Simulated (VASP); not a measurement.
# Os (Im-3m) in VASP: further runs

The runs below take Os through single point, with r2SCAN.

All numbers are computed with VASP 6.6.1; they aren't measurements. Logs are shortened: lines on timing, memory, paths and dates and some standing lists are left out, and cuts for length are marked.

## Step 1: The cell of the first run

Symmetry: Im-3m, No. 229, cubic system. Conventional cell: a = 3.112 Å, b = 3.112 Å, c = 3.112 Å, α = 90.00°, β = 90.00°, γ = 90.00°. Within 3.6 Å of Os (site symmetry m-3m) lie 14 Os at 2.69 to 3.11 Å.

This isn't the form of Os at room conditions, which is hcp.

## Step 2: Single point, r2SCAN (15.07 Å³/atom)

POSCAR reads:

```
Os
1.0
   -1.5559014489      1.5559014489      1.5559014489
    1.5559014489     -1.5559014489      1.5559014489
    1.5559014489      1.5559014489     -1.5559014489
Os
1
Direct
    0.0000000000      0.0000000000      0.0000000000
```

INCAR.step1 reads:

```
ALGO     = Normal         # electronic algorithm
EDIFF    = 1E-4           # SCF threshold, eV
ENCUT    = 520            # plane-wave cutoff, eV
GGA      = PE             # functional
ISMEAR   = -1             # smearing method
LASPH    = T              # aspherical terms in the spheres
LCHARG   = F              # write CHGCAR
LREAL    = F              # projectors in reciprocal space
LWAVE    = T              # write WAVECAR
NBANDS   = 10             # bands
NELM     = 60             # most SCF steps
PREC     = Accurate       # precision mode
SIGMA    = 0.1            # smearing width, eV
```

INCAR.step2 reads:

```
ALGO     = Normal         # electronic algorithm
EDIFF    = 1E-6           # SCF threshold, eV
ENCUT    = 520            # plane-wave cutoff, eV
ISIF     = 2              # what is computed and relaxed
ISMEAR   = -1             # smearing method
ISTART   = 1            
LASPH    = T              # aspherical terms in the spheres
LCHARG   = F              # write CHGCAR
LMIXTAU  = T            
LREAL    = F              # projectors in reciprocal space
LWAVE    = F              # write WAVECAR
METAGGA  = R2SCAN         # meta-GGA
NBANDS   = 10             # bands
NELM     = 60             # most SCF steps
PREC     = Accurate       # precision mode
SIGMA    = 0.1            # smearing width, eV
```

KPOINTS reads:

```
k-points
0
Gamma
  16 16 16
```

Potentials or basis: VASP PAW PBE potentials, release 64 (Os).

Started as:

```
> cat potpaw_PBE.64/Os/POTCAR > POTCAR
> cp INCAR.step1 INCAR
> mpirun -np 1 vasp_std > vasp.out
> cp INCAR.step2 INCAR
> mpirun -np 1 vasp_std > vasp.out
```

OUTCAR:

```text
EDIFF = 1E-6
   ENCUT = 520
   ISIF = 2
   ISMEAR = -1
   ISTART = 1
   LASPH = T
   LREAL = F
   METAGGA = R2SCAN
   NELM = 60
   PREC = Accurate

 ion  position               nearest neighbor table
   1  0.000  0.000  0.000-

  LATTYP: Found a body centered cubic cell.
 ALAT       =     3.1118028978

  Lattice vectors:

 A1 = (  -1.5559014489,   1.5559014489,   1.5559014489)
 A2 = (   1.5559014489,  -1.5559014489,   1.5559014489)
 A3 = (   1.5559014489,   1.5559014489,  -1.5559014489)

Analysis of symmetry for initial positions (statically):
=====================================================================
 Subroutine PRICEL returns:
 Original cell was already a primitive cell.

 Routine SETGRP: Setting up the symmetry group for a
 body centered cubic supercell.

 Subroutine GETGRP returns: Found 48 space group operations
 (whereof 48 operations were pure point group operations)
 out of a pool of 48 trial point group operations.

The static configuration has the point symmetry O_h .

Analysis of symmetry for dynamics (positions and initial velocities):
=====================================================================
 Subroutine PRICEL returns:
 Original cell was already a primitive cell.

 Routine SETGRP: Setting up the symmetry group for a
 body centered cubic supercell.

 Subroutine GETGRP returns: Found 48 space group operations
 (whereof 48 operations were pure point group operations)
 out of a pool of 48 trial point group operations.

The dynamic configuration has the point symmetry O_h .

 Subroutine INISYM returns: Found 48 space group operations
 (whereof 48 operations are pure point group operations),
 and found     1 'primitive' translations

----------------------------------------------------------------------------------------

                                     Primitive cell

  volume of cell :      15.0663

  direct lattice vectors                    reciprocal lattice vectors
    -1.555901449  1.555901449  1.555901449     0.000000000  0.321357114  0.321357114
     1.555901449 -1.555901449  1.555901449     0.321357114  0.000000000  0.321357114
     1.555901449  1.555901449 -1.555901449     0.321357114  0.321357114  0.000000000

  length of vectors
     2.694900361  2.694900361  2.694900361     0.454467590  0.454467590  0.454467590

  position of ions in fractional coordinates (direct lattice)
     0.000000000  0.000000000  0.000000000

  ion indices of the primitive-cell ions
   primitive index   ion index
                 1           1

----------------------------------------------------------------------------------------

 KPOINTS: k-points

Automatic generation of k-mesh.
 Grid dimensions read from file:
 generate k-points for:   16   16   16

 Generating k-lattice:

  Cartesian coordinates                     Fractional coordinates (reciprocal lattice)
     0.000000000  0.020084820  0.020084820     0.062500000  0.000000000  0.000000000
     0.020084820  0.000000000  0.020084820     0.000000000  0.062500000  0.000000000
     0.020084820  0.020084820  0.000000000     0.000000000  0.000000000  0.062500000

  Length of vectors
     0.028404224  0.028404224  0.028404224

  Shift w.r.t. Gamma in fractional coordinates (k-lattice)
     0.000000000  0.000000000  0.000000000

 Subroutine IBZKPT returns following result:
 ===========================================

 Found    145 irreducible k-points:

 Following reciprocal coordinates:
            Coordinates               Weight
  0.000000  0.000000  0.000000      1.000000
  0.062500  0.000000  0.000000     12.000000
  0.125000  0.000000  0.000000     12.000000
  0.187500  0.000000  0.000000     12.000000
  0.250000  0.000000  0.000000     12.000000
  0.312500  0.000000  0.000000     12.000000
[... 16 lines left out ...]
  0.187500  0.187500  0.000000     24.000000
  0.250000  0.187500  0.000000     48.000000
 [... further k-points ...]
   k-points           NKPTS =    145   k-points in BZ     NKDIM =    145   number of bands    NBANDS=     10
   number of dos      NEDOS =    301   number of ions     NIONS =      1
   total plane-waves  NPLWV =   8000
   dimension x,y,z NGX =    20 NGY =   20 NGZ =   20
   dimension x,y,z NGXF=    40 NGYF=   40 NGZF=   40
   ions per type =               1
   NGX,Y,Z   is equivalent  to a cutoff of  12.34, 12.34, 12.34 a.u.
   NGXF,Y,Z  is equivalent  to a cutoff of  24.68, 24.68, 24.68 a.u.
 SYSTEM =  unknown system
   PREC   = accura    normal or accurate (medium, high low for compatibility)
   ISTART =      1    job   : 0-new  1-cont  2-samecut
   ICHARG =      0    charge: 1-file 2-atom 10-const
   ISPIN  =      1    spin polarized calculation?
   LNONCOLLINEAR =      F non collinear calculations
   LSORBIT =      F    spin-orbit coupling
   LASPH  =      T    aspherical Exc in radial PAW
   ENCUT  =  520.0 eV  38.22 Ry    6.18 a.u.   5.01  5.01  5.01*2*pi/ulx,y,z
   NELM   =     60;   NELMIN=  2; NELMDL=  0     # of ELM steps
   EDIFF  = 0.1E-05   stopping-criterion for ELM
   LREAL  =      F    real-space projection
   EDIFFG = 0.1E-04   stopping-criterion for IOM
   NSW    =      0    number of steps for IOM
   IBRION =     -1    ionic relax: 0-MD 1-quasi-New 2-CG
   NFREE  =      0    steps in history (QN), initial steepest desc. (CG)
   ISIF   =      2    stress and relaxation
   ISYM   =      2    0-nonsym 1-usesym 2-fastsym
   POTIM  = 0.5000    time-step for ionic-motion
   TEBEG  =    0.0;   TEEND  =   0.0 temperature during run
   PSTRESS=    0.0 pullay stress
   NELECT =       8.0000    total number of electrons
   NUPDOWN=      -1.0000    fix difference up-down
   EMIN   =  10.00;   EMAX   =-10.00  energy-range for DOS
   EFERMI =   0.00;   METHOD = LEGACY
   ISMEAR =    -1;   SIGMA  =   0.10  broadening in eV -4-tet -1-fermi 0-gaus
   EFERMI_NEDOS =   21; number of points for ismear=-14 and -15
   IALGO  =     38    algorithm
   IMIX   =      4    mixing-type and parameters
     AMIX     =   0.40;   BMIX     =  1.00
     AMIX_MAG =   1.60;   BMIX_MAG =  1.00
  volume/ion in A,a.u.               =      15.07       101.67
  Fermi-wavevector in a.u.,A,eV,Ry     =   1.325672  2.505157 23.910963  1.757406
  Thomas-Fermi vector in A             =   2.455116
   LORBIT       =      0    0 simple, 1 ext, 2 COOP (PROOUT), +10 PAW based schemes
   METAGGA = R2SCAN    functional components
   LHFCALC =     F    Hartree Fock is set to
   AEXX    =    0.0000 exact exchange contribution
   IVDW    =     0    specifies the selected vdW correction
   LEPSILON=     F    determine dielectric tensor
   LRPA    =     F    only Hartree local field effects (RPA)
 non-spin polarized calculation
  energy-cutoff  :      520.00
  volume of cell :       15.07
 maximum number of plane-waves:       420
   NGX =  9   NGY =  9   NGZ =  9

 number of electron       7.9999998 magnetization

 Free energy of the ion-electron system (eV)
  ---------------------------------------------------
  ext. energy  EPLUGINS =         0.00000000
  ---------------------------------------------------
  free energy    TOTEN  =       -52.07267898 eV

  energy without entropy =      -52.02347025  energy(sigma->0) =      -52.04807462

 E-fermi :   8.4872     XC(G=0): -14.8943

 val. band max:        8.4870744783   @ k =   0.1875   0.1250   0.1250
 cond. band min:       8.4896507655   @ k =  -0.3750  -0.3750   0.0625
 fundamental gap:      0.0025762872
 Fermi energy:         8.4872410776

 k-point     1 :       0.0000    0.0000    0.0000
  band No.  band energies     occupation
      1      -2.5739      2.00000
      2       5.1194      2.00000
      3       5.1194      2.00000
      4       5.1194      2.00000
      5       8.4578      1.14607
      6       8.4578      1.14607
      7      25.4720      0.00000
      8      25.4720      0.00000
      9      25.4720      0.00000
     10      37.2533      0.00000

 k-point     2 :       0.0625    0.0000    0.0000
  band No.  band energies     occupation
      1      -2.3866      2.00000
      2       5.0259      2.00000
      3       5.1094      2.00000
      4       5.2900      2.00000
      5       8.3251      1.67008
      6       8.4635      1.11837
      7      25.5949      0.00000
      8      25.7758      0.00000
      9      25.7758      0.00000
     10      35.4085      0.00000

 k-point     3 :       0.1250    0.0000    0.0000
  band No.  band energies     occupation
      1      -1.8477      2.00000
      2       4.7688      2.00000
      3       5.0550      2.00000
      4       5.7938      2.00000
      5       8.0417      1.97703
      6       8.4863      1.00493
      7      25.8259      0.00000
      8      26.4126      0.00000
      9      26.6587      0.00000
     10      33.3252      0.00000

 k-point     4 :       0.1875    0.0000    0.0000
  band No.  band energies     occupation
      1      -1.0387      2.00000
      2       4.4068      2.00000
      3       4.9336      2.00000
      4       6.6037      2.00000
      5       7.8448      1.99676
      6       8.5390      0.74696
      7      25.7017      0.00000
      8      26.4255      0.00000
      9      28.0445      0.00000
     10      32.2933      0.00000

 k-point     5 :       0.2500    0.0000    0.0000
  band No.  band energies     occupation
      1      -0.1419      2.00000
      2       4.0094      2.00000
      3       4.8839      2.00000
      4       7.6687      1.99944
      5       7.8672      1.99595
      6       8.6315      0.38234
      7      24.8417      0.00000
      8      24.8934      0.00000
      9      29.8268      0.00000
     10      32.7639      0.00000

 k-point     6 :       0.3125    0.0000    0.0000
  band No.  band energies     occupation
      1       0.5308      2.00000
      2       3.6392      2.00000
      3       5.2584      2.00000
      4       8.0576      1.97314
      5       8.7603      0.12235
      6       8.9004      0.03159
      7      22.5187      0.00000
      8      23.6245      0.00000
      9      30.5664      0.00000
     10      31.8704      0.00000
[... 183 lines left out ...]
 k-point    21 :       0.3750    0.1250    0.0000
  band No.  band energies     occupation
      1       1.2964      2.00000
      2       3.2862      2.00000
      3       6.2160      2.00000
      4       8.1918      1.90090
      5       9.3611      0.00032
      6      12.3803      0.00000
      7      17.8091      0.00000
      8      22.2685      0.00000
      9      25.3385      0.00000
     10      33.3067      0.00000

 k-point    22 :       0.4375    0.1250    0.0000
  band No.  band energies     occupation
      1       1.2709      2.00000
      2       3.2312      2.00000
      3       6.6154      2.00000
      4       8.1758      1.91498
      5       9.5621      0.00004
      6      12.9250      0.00000
      7      16.9306      0.00000
      8      21.9877      0.00000
      9      24.9174      0.00000
     10      33.5204      0.00000

 k-point    23 :       0.1875    0.1875    0.0000
  band No.  band energies     occupation
      1       1.1452      2.00000
      2       3.8988      2.00000
      3       4.1587      2.00000
      4       7.6206      1.99966
      5       8.9930      0.01264
      6       9.8212      0.00000
      7      22.5628      0.00000
      8      24.8016      0.00000
      9      27.4087      0.00000
     10      29.4685      0.00000

 k-point    24 :       0.2500    0.1875    0.0000
  band No.  band energies     occupation
      1       1.6838      2.00000
      2       3.6310      2.00000
      3       4.4715      2.00000
      4       7.8265      1.99730
      5       9.0846      0.00508
      6      11.3428      0.00000
      7      20.4554      0.00000
      8      23.5440      0.00000
      9      26.1914      0.00000
     10      30.5333      0.00000

 [... further k-points ...]
[... 5 lines left out ...]
  --------------------------------------------------------------------------------------
  -------------------------------------------------------------------------------------
  Total       -1.1932319     -1.1932319     -1.1932319     -0.0000000     -0.0000000     -0.0000000
  in kB     -126.8905246   -126.8905246   -126.8905246     -0.0000000     -0.0000000     -0.0000000
  external PRESSURE =    -126.8905246 kB  Pullay stress =       0.0000000 kB

 VOLUME and BASIS-vectors are now :
 -----------------------------------------------------------------------------
  energy-cutoff  :      520.00
  volume of cell :       15.07
      direct lattice vectors                 reciprocal lattice vectors
    -1.555901449  1.555901449  1.555901449     0.000000000  0.321357114  0.321357114
     1.555901449 -1.555901449  1.555901449     0.321357114  0.000000000  0.321357114
     1.555901449  1.555901449 -1.555901449     0.321357114  0.321357114  0.000000000

 POSITION                                       TOTAL-FORCE (eV/Angst)
 -----------------------------------------------------------------------------------
      0.00000      0.00000      0.00000         0.000000      0.000000     -0.000000
 -----------------------------------------------------------------------------------
    total drift:                               -0.000000     -0.000000      0.000000

  FREE ENERGIE OF THE ION-ELECTRON SYSTEM (eV)
  ---------------------------------------------------
  free  energy   TOTEN  =       -52.0726789848 eV

  energy  without entropy=      -52.0234702512  energy(sigma->0) =      -52.04807462
```

It took 60 s on 1 thread of Oxide Virtual Turin-like, shared host; peak memory 0.11 GiB.

Results:

* Free energy: -52.0727 eV
* Pressure: -12.7 GPa
* Band gap on the k mesh: zero (bands 4 and 5 overlap by 4.26 eV)

Caveat: the cell stands under tension; the PAW data sets were made with another functional, which shifts forces and pressure a little; spin-orbit coupling is left out, which moves the levels of the heavy elements.

(Continued in part 2 of 2.)
